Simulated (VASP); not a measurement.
Write the native input for VASP 6.6.1 that does the following.

| Item | Value |
| --- | --- |
| Task | single point |
| Functional | PBEsol |
| Potentials or basis | VASP PAW PBE potentials, release 64 (Sr_sv, Ca_sv) |
| Cutoff | 520 eV |
| k mesh | 2 × 2 × 1 |
| Occupations | gaussian, width 0.05 eV |
| Spin | no spin polarisation |
| Dipole correction | no |
| Further INCAR settings | LREAL = Auto; ALGO = Normal; EDIFF = 1e-06; NBANDS = 99 |

The structure of Sr16Ca lies in POSCAR:

```
Sr16Ca
1.0
   12.1600000000      0.0000000000      0.0000000000
    0.0000000000      8.5984180000      0.0000000000
    0.0000000000      0.0000000000     19.4488140000
Sr Ca
16 1
Direct
    0.2500000000      0.2500000000      0.0514170000
    0.7500000000      0.2500000000      0.0514170000
    0.2500000000      0.7500000000      0.0514170000
    0.7500000000      0.7500000000      0.0514170000
   -0.0012027248     -0.0002973802      0.1576873373
    0.5013283836     -0.0001240230      0.1575927919
    0.0000681901      0.5013766292      0.1564225299
    0.4998378961      0.5016541558      0.1564098700
    0.2500268124      0.2527182778      0.2547546730
    0.7499760158      0.2542282934      0.2590828119
    0.2500255857      0.7571186269      0.2575407264
    0.7500656273      0.7491371681      0.2660408749
   -0.0012254489      0.0131975190      0.3674316490
    0.5011952540      0.0127827135      0.3672646360
    0.0103441034      0.5029591955      0.3651014348
    0.4895554247      0.5028933508      0.3648209132
    0.7498781526      0.2809966517      0.4502985251
```

The input as run:

INCAR

```
PREC = Accurate ; ENCUT = 520
EDIFF = 1E-6 ; ISMEAR = 0
SIGMA = 0.05 ; LREAL = Auto
LASPH = True ; NELM = 60
ALGO = Normal ; ISIF = 2
LWAVE = False ; LCHARG = False
GGA = PS ; NBANDS = 99
```

KPOINTS

```
Automatic mesh
0
Gamma
  2 2 1
```

Potentials or basis: VASP PAW PBE potentials, release 64 (Sr_sv, Ca_sv).

Command:

```sh
$ cat potpaw_PBE.64/Sr_sv/POTCAR potpaw_PBE.64/Ca_sv/POTCAR > POTCAR
$ mpirun -np 1 vasp_std > vasp.out
```

It gave:

- Largest force: 0.063 eV/Å
- Band gap on the k mesh: zero (bands 85 and 86 overlap by 0.02 eV)

Caveat: the k points lie up to 0.37 Å⁻¹ apart; there is no dipole correction, which matters where the two faces differ; the PAW data sets were made with another functional, which shifts forces and pressure a little.

Run time: 56 min on 1 thread of Oxide Virtual Turin-like Processor, with other jobs on the host, peak memory 1.7 GiB.
